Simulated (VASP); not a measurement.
# InSb (P1) in VASP: relaxation of cell and atoms with PBE

Aim: the relaxation of cell and atoms of InSb with PBE.

All numbers are computed with VASP 6.6.1; they aren't measurements. Logs are shortened: lines on timing, memory, paths and dates and some standing lists are left out, and cuts for length are marked.

### 1 The cell of the first run

The typed cell holds 4 atoms: a = 5.920 Å, b = 5.938 Å, c = 3.222 Å, α = 90.00°, β = 90.00°, γ = 90.00°.

### 2 Relaxation of cell and atoms, PBE

File INCAR:

```
PREC = Accurate ; ENCUT = 600
EDIFF = 1E-6 ; ISMEAR = 0
SIGMA = 0.1 ; LREAL = F
LASPH = T ; NELM = 80
ALGO = Normal ; ISIF = 3
LWAVE = F ; LCHARG = F
GGA = PE ; IBRION = 2
NSW = 100 ; EDIFFG = -0.005
```

File KPOINTS:

```
Automatic mesh
0
Gamma
  4 4 6
```

File POSCAR:

```
InSb
1.0
    5.9204200000      0.0000000000      0.0000000000
    0.0000000000      5.9380040000      0.0000000000
    0.0000000000      0.0000000000      3.2224990000
In Sb
2 2
Direct
    0.0237438101     -0.0020090055     -0.1156510478
    0.5074813049      0.4646407907      0.9493658864
   -0.0027680310      0.4831837641      0.2639916311
    0.5300966981      0.0086416767      0.7373555150
```

Potentials or basis: VASP PAW PBE potentials, release 64 (In_d, Sb).

Launch:

```sh
$ cat potpaw_PBE.64/In_d/POTCAR potpaw_PBE.64/Sb/POTCAR > POTCAR
$ mpirun -np 1 vasp_std > vasp.out
```

OUTCAR:

```text
PREC = Accurate
   ENCUT = 600
   EDIFF = 1E-6
   ISMEAR = 0
   LREAL = F
   LASPH = T
   NELM = 80
   ISIF = 3
   GGA = PE
   IBRION = 2
   NSW = 100
   EDIFFG = -0.005

 ion  position               nearest neighbor table
   1  0.024  0.998  0.884-   4 2.96   4 3.04   3 3.13   3 3.30   3 3.51   3 3.66   2 3.99
   2  0.507  0.465  0.949-   4 2.80   3 3.07   3 3.19   4 3.30   3 3.65   4 3.71   3 3.74   1 3.99

   3  0.997  0.483  0.264-   2 3.07   1 3.13   2 3.19   1 3.30   1 3.51   2 3.65   1 3.66   2 3.74

   4  0.530  0.009  0.737-   2 2.80   1 2.96   1 3.04   2 3.30   2 3.71

  LATTYP: Found a simple orthorhombic cell.
 ALAT       =     3.2224990000
 B/A-ratio  =     1.8372139138
 C/A-ratio  =     1.8426705485

  Lattice vectors:

 A1 = (   0.0000000000,   0.0000000000,   3.2224990000)
 A2 = (   5.9204200000,   0.0000000000,   0.0000000000)
 A3 = (   0.0000000000,   5.9380040000,   0.0000000000)

Analysis of symmetry for initial positions (statically):
=====================================================================
 Subroutine PRICEL returns:
 Original cell was already a primitive cell.

 Routine SETGRP: Setting up the symmetry group for a
 simple orthorhombic supercell.

 Subroutine GETGRP returns: Found  1 space group operations
 (whereof  1 operations were pure point group operations)
 out of a pool of  8 trial point group operations.

The static configuration has the point symmetry C_1 .

Analysis of symmetry for dynamics (positions and initial velocities):
=====================================================================
 Subroutine PRICEL returns:
 Original cell was already a primitive cell.

 Routine SETGRP: Setting up the symmetry group for a
 simple orthorhombic supercell.

 Subroutine GETGRP returns: Found  1 space group operations
 (whereof  1 operations were pure point group operations)
 out of a pool of  8 trial point group operations.

The dynamic configuration has the point symmetry C_1 .

 Subroutine INISYM returns: Found  1 space group operations
 (whereof  1 operations are pure point group operations),
 and found     1 'primitive' translations

----------------------------------------------------------------------------------------

                                     Primitive cell

  volume of cell :     113.2885

  direct lattice vectors                    reciprocal lattice vectors
     5.920420000  0.000000000  0.000000000     0.168906936  0.000000000  0.000000000
     0.000000000  5.938004000  0.000000000     0.000000000  0.168406758  0.000000000
     0.000000000  0.000000000  3.222499000     0.000000000  0.000000000  0.310318172

  length of vectors
     5.920420000  5.938004000  3.222499000     0.168906936  0.168406758  0.310318172

  position of ions in fractional coordinates (direct lattice)
     0.023743810  0.997990995  0.884348952
     0.507481305  0.464640791  0.949365886
     0.997231969  0.483183764  0.263991631
     0.530096698  0.008641677  0.737355515

  ion indices of the primitive-cell ions
   primitive index   ion index
                 1           1
                 2           2
                 3           3
                 4           4

----------------------------------------------------------------------------------------

 KPOINTS: Automatic mesh

Automatic generation of k-mesh.
 Grid dimensions read from file:
 generate k-points for:    4    4    6

 Generating k-lattice:

  Cartesian coordinates                     Fractional coordinates (reciprocal lattice)
     0.042226734  0.000000000  0.000000000     0.250000000  0.000000000  0.000000000
     0.000000000  0.042101689  0.000000000     0.000000000  0.250000000  0.000000000
     0.000000000  0.000000000  0.051719695     0.000000000  0.000000000  0.166666667

  Length of vectors
     0.042226734  0.042101689  0.051719695

  Shift w.r.t. Gamma in fractional coordinates (k-lattice)
     0.000000000  0.000000000  0.000000000

 Subroutine IBZKPT returns following result:
 ===========================================

 Found     52 irreducible k-points:

 Following reciprocal coordinates:
            Coordinates               Weight
  0.000000  0.000000  0.000000      1.000000
  0.250000  0.000000  0.000000      2.000000
  0.500000  0.000000  0.000000      1.000000
  0.000000  0.250000  0.000000      2.000000
  0.250000  0.250000  0.000000      2.000000
  0.250000 -0.250000  0.000000      2.000000
[... 16 lines left out ...]
  0.000000  0.500000  0.166667      2.000000
  0.250000  0.500000  0.166667      2.000000
 [... further k-points ...]
   k-points           NKPTS =     52   k-points in BZ     NKDIM =     52   number of bands    NBANDS=     22
   number of dos      NEDOS =    301   number of ions     NIONS =      4
   total plane-waves  NPLWV =  64512
   dimension x,y,z NGX =    48 NGY =   48 NGZ =   28
   dimension x,y,z NGXF=    96 NGYF=   96 NGZF=   56
   ions per type =               2   2
   NGX,Y,Z   is equivalent  to a cutoff of  13.48, 13.44, 14.44 a.u.
   NGXF,Y,Z  is equivalent  to a cutoff of  26.96, 26.88, 28.89 a.u.
 SYSTEM =  unknown system
   PREC   = accura    normal or accurate (medium, high low for compatibility)
   ISTART =      0    job   : 0-new  1-cont  2-samecut
   ICHARG =      2    charge: 1-file 2-atom 10-const
   ISPIN  =      1    spin polarized calculation?
   LNONCOLLINEAR =      F non collinear calculations
   LSORBIT =      F    spin-orbit coupling
   LASPH  =      T    aspherical Exc in radial PAW
   ENCUT  =  600.0 eV  44.10 Ry    6.64 a.u.  11.82 11.86  6.44*2*pi/ulx,y,z
   NELM   =     80;   NELMIN=  2; NELMDL= -5     # of ELM steps
   EDIFF  = 0.1E-05   stopping-criterion for ELM
   LREAL  =      F    real-space projection
   EDIFFG = -.5E-02   stopping-criterion for IOM
   NSW    =    100    number of steps for IOM
   IBRION =      2    ionic relax: 0-MD 1-quasi-New 2-CG
   NFREE  =      1    steps in history (QN), initial steepest desc. (CG)
   ISIF   =      3    stress and relaxation
   ISYM   =      2    0-nonsym 1-usesym 2-fastsym
   POTIM  = 0.5000    time-step for ionic-motion
   TEBEG  =    0.0;   TEEND  =   0.0 temperature during run
   PSTRESS=    0.0 pullay stress
   NELECT =      36.0000    total number of electrons
   NUPDOWN=      -1.0000    fix difference up-down
   EMIN   =  10.00;   EMAX   =-10.00  energy-range for DOS
   EFERMI =   0.00;   METHOD = LEGACY
   ISMEAR =     0;   SIGMA  =   0.10  broadening in eV -4-tet -1-fermi 0-gaus
   EFERMI_NEDOS =   21; number of points for ismear=-14 and -15
   IALGO  =     38    algorithm
   IMIX   =      4    mixing-type and parameters
     AMIX     =   0.40;   BMIX     =  1.00
     AMIX_MAG =   1.60;   BMIX_MAG =  1.00
  volume/ion in A,a.u.               =      28.32       191.13
  Fermi-wavevector in a.u.,A,eV,Ry     =   1.117156  2.111118 16.980574  1.248037
  Thomas-Fermi vector in A             =   2.253776
   LORBIT       =      0    0 simple, 1 ext, 2 COOP (PROOUT), +10 PAW based schemes
   GGA     = PE    functional components
   LHFCALC =     F    Hartree Fock is set to
   AEXX    =    0.0000 exact exchange contribution
   IVDW    =     0    specifies the selected vdW correction
   LEPSILON=     F    determine dielectric tensor
   LRPA    =     F    only Hartree local field effects (RPA)
 conjugate gradient relaxation of ions
 non-spin polarized calculation
 Gauss-broadening in eV      SIGMA  =   0.10
  energy-cutoff  :      600.00
  volume of cell :      113.29
 maximum number of plane-waves:      3833
   NGX = 23   NGY = 23   NGZ = 13

--------------------------------------- Ionic step        1  -------------------------------------------

 number of electron      36.0000001 magnetization

 Free energy of the ion-electron system (eV)
  ---------------------------------------------------
  ext. energy  EPLUGINS =         0.00000000
  ---------------------------------------------------
  free energy    TOTEN  =       -13.17029268 eV

  energy without entropy =      -13.16554855  energy(sigma->0) =      -13.16792062

------------------------ aborting loop because EDIFF is reached ----------------------------------------

  FORCE on cell =-STRESS in cart. coord.  units (eV):
  Direction    XX          YY          ZZ          XY          YZ          ZX
  --------------------------------------------------------------------------------------
  -------------------------------------------------------------------------------------
  Total        1.9223544      3.1224582     -2.1138034     -0.0289366      0.8478417      0.2789315
  in kB       27.1868093     44.1592230    -29.8943680     -0.4092341     11.9905632      3.9447755
  external PRESSURE =      13.8172214 kB  Pullay stress =       0.0000000 kB
[... 95 lines left out ...]
  FREE ENERGIE OF THE ION-ELECTRON SYSTEM (eV)
  ---------------------------------------------------
  free  energy   TOTEN  =       -13.4388342984 eV

  energy  without entropy=      -13.4351913045  energy(sigma->0) =      -13.43701280

[... ionic steps 4 to 59 ...]

--------------------------------------- Ionic step       60  -------------------------------------------

 number of electron      36.0000002 magnetization

------------------------ aborting loop because EDIFF is reached ----------------------------------------

  FORCE on cell =-STRESS in cart. coord.  units (eV):
  Direction    XX          YY          ZZ          XY          YZ          ZX
  --------------------------------------------------------------------------------------
  -------------------------------------------------------------------------------------
  Total       -0.0191360     -0.0308827      0.0085736     -0.0069072      0.0091788      0.0089082
  in kB       -0.2668474     -0.4306531      0.1195574     -0.0963187      0.1279958      0.1242234
  external PRESSURE =      -0.1926477 kB  Pullay stress =       0.0000000 kB
[... 61 lines left out ...]
  energy  without entropy=      -13.5173584283  energy(sigma->0) =      -13.51970020

--------------------------------------- Ionic step       62  -------------------------------------------

 number of electron      36.0000003 magnetization

 Free energy of the ion-electron system (eV)
  ---------------------------------------------------
  ext. energy  EPLUGINS =         0.00000000
  ---------------------------------------------------
  free energy    TOTEN  =       -13.52204643 eV

  energy without entropy =      -13.51736015  energy(sigma->0) =      -13.51970329

 E-fermi :   6.8892     XC(G=0):  -9.7912

 val. band max:        6.8677658321   @ k =   0.5000   0.2500   0.0000
 cond. band min:       6.9245061590   @ k =   0.5000   0.0000   0.1667
 fundamental gap:      0.0567403270
 Fermi energy:         6.8891688518

 k-point     1 :       0.0000    0.0000    0.0000
  band No.  band energies     occupation
      1      -7.9472      2.00000
      2      -7.9240      2.00000
      3      -7.7218      2.00000
      4      -7.6136      2.00000
      5      -7.6085      2.00000
      6      -7.5547      2.00000
[... 574 lines left out ...]
      6      -7.5786      2.00000
[... 14 lines left out ...]
     21       9.3998      0.00000
     22       9.4027      0.00000

 [... further k-points ...]

------------------------ aborting loop because EDIFF is reached ----------------------------------------

  FORCE on cell =-STRESS in cart. coord.  units (eV):
  Direction    XX          YY          ZZ          XY          YZ          ZX
  --------------------------------------------------------------------------------------
  -------------------------------------------------------------------------------------
  Total        0.0100039      0.0052417     -0.0116236     -0.0051168      0.0050043      0.0068445
  in kB        0.1395850      0.0731378     -0.1621848     -0.0713955      0.0698258      0.0955021
  external PRESSURE =       0.0168460 kB  Pullay stress =       0.0000000 kB
[... 19 lines left out ...]
  FREE ENERGIE OF THE ION-ELECTRON SYSTEM (eV)
  ---------------------------------------------------
  free  energy   TOTEN  =       -13.5220464278 eV

  energy  without entropy=      -13.5173601511  energy(sigma->0) =      -13.51970329

 reached required accuracy - stopping structural energy minimisation
```

Wall time 58 min (1 thread of Intel Xeon Platinum 8488C (Sapphire Rapids), shared host); peak memory 0.36 GiB.

What came out:

```yaml
Free_energy: -13.5220 eV
Relaxed_volume: 28.71 Å³/atom
Relaxed_cell: a = 6.151 Å, b = 6.072 Å, c = 3.075 Å, α = 90.02°, β = 90.02°, γ = 89.99°
Space_group_after_relaxing_to_0.1_Å: Pmmn (No. 59)
Energy_gained_by_relaxing: 87.9 meV/atom
Ionic_steps: 62
Pressure_after_relaxing: 0.0 GPa
Largest_force_after_relaxing: 0.003 eV/Å
Band_gap_on_the_k_mesh: zero (bands 18 and 19 overlap by 2.53 eV)
```

Forces on the atoms (eV/Å):
```
In   0.000  0.001  0.001
In   0.001 -0.002  0.000
Sb   0.001 -0.001 -0.001
Sb  -0.002  0.002  0.000
```

Step by step:
| step | energy change (eV) | largest force (eV/Å) | pressure (GPa) | volume (Å³) |
| --- | --- | --- | --- | --- |
| 1 | 0.0000 | 1.3082 | 1.38 | 113.29 |
| 3 | -0.2685 | 0.2711 | -1.34 | 118.16 |
| 5 | -0.2959 | 0.2323 | 0.20 | 114.21 |
| 7 | -0.3085 | 0.1968 | 0.32 | 113.66 |
| 9 | -0.3220 | 0.1484 | -0.01 | 114.30 |
| 11 | -0.3310 | 0.1354 | -0.01 | 114.57 |
| 13 | -0.3359 | 0.1146 | 0.21 | 114.04 |
| 15 | -0.3422 | 0.0733 | -0.02 | 114.65 |
| 17 | -0.3461 | 0.0504 | -0.20 | 115.24 |
| 19 | -0.3485 | 0.0448 | 0.16 | 114.41 |
| 21 | -0.3495 | 0.0327 | 0.00 | 114.72 |
| 23 | -0.3499 | 0.0290 | -0.05 | 114.94 |
| 25 | -0.3503 | 0.0263 | -0.04 | 114.89 |
| 27 | -0.3506 | 0.0219 | 0.03 | 114.74 |
| 29 | -0.3508 | 0.0211 | 0.04 | 114.74 |
| 31 | -0.3509 | 0.0172 | -0.04 | 114.97 |
| 33 | -0.3512 | 0.0127 | 0.01 | 114.82 |
| 35 | -0.3514 | 0.0147 | 0.02 | 114.83 |
| 37 | -0.3515 | 0.0113 | -0.01 | 114.87 |
| 39 | -0.3515 | 0.0080 | -0.05 | 114.94 |
| 41 | -0.3515 | 0.0216 | 0.03 | 114.78 |
| 43 | -0.3515 | 0.0134 | 0.01 | 114.84 |
| 45 | -0.3516 | 0.0078 | 0.01 | 114.81 |
| 47 | -0.3516 | 0.0072 | 0.01 | 114.82 |
| 49 | -0.3516 | 0.0088 | -0.02 | 114.90 |
| 51 | -0.3517 | 0.0064 | 0.00 | 114.73 |
| 53 | -0.3517 | 0.0055 | 0.06 | 114.69 |
| 55 | -0.3517 | 0.0041 | 0.06 | 114.72 |
| 57 | -0.3517 | 0.0039 | 0.01 | 114.80 |
| 59 | -0.3517 | 0.0046 | -0.05 | 114.97 |
| 61 | -0.3517 | 0.0038 | -0.02 | 114.88 |
| 62 | -0.3518 | 0.0031 | 0.00 | 114.83 |

Final structure:
```
In Sb
1.0
     6.15062    0.00047   -0.00205
     0.00097    6.07209   -0.00428
    -0.00019    0.00127    3.07455
In Sb
2 2
Direct
  0.01682 0.98850 0.94998
  0.51242 0.48878 0.96710
  0.01264 0.48857 0.18174
  0.51667 0.98861 0.73625
```

Caveat: spin-orbit coupling is left out, which moves the levels of the heavy elements.
